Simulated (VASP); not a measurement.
## AsH3: single point with PBE

The system is AsH3.

```
H As
1.0
     0.00000    3.21791    3.21791
     3.21791    0.00000    3.21791
     3.21791    3.21791    0.00000
H As
3 1
Direct
  0.50000 0.50000 0.50000
  0.25000 0.25000 0.25000
  0.75000 0.75000 0.75000
  0.00000 0.00000 0.00000
```

```yaml
Program: VASP 6.6.1
Task: single point
Functional: PBE
Potentials_or_basis: VASP PAW PBE potentials, release 64 (H, As)
Cutoff: 500 eV
k_mesh: 6 × 6 × 6
Occupations: gaussian, width 0.1 eV
Spin: no spin polarisation
Dipole_correction: no
Further_INCAR_settings: ALGO = Normal; EDIFF = 1e-06; NBANDS = 12
```

The pressure is -14.3 GPa and the band gap on the k mesh is zero (bands 4 and 5 overlap by 0.84 eV).

Levels at points of the mesh, in eV from the Fermi level:
```
           k point  band 2  band 3  band 4  band 5  band 6  band 7
(0.00, 0.00, 0.00)   -2.03    0.31    0.37    0.37    0.37    1.50
(0.50, 0.00, 0.00)   -3.84   -0.87    0.11    0.11    0.35    3.08
(0.50, 0.50, 0.00)   -3.50   -1.06   -0.80   -0.47   -0.47    3.47
```

It took 18 s on 1 thread of Intel Xeon 8481C, on a shared host, peak memory 0.2 GiB.

Caveat: the cell stands under tension; the nearest neighbours stand farther apart than a usual bond.
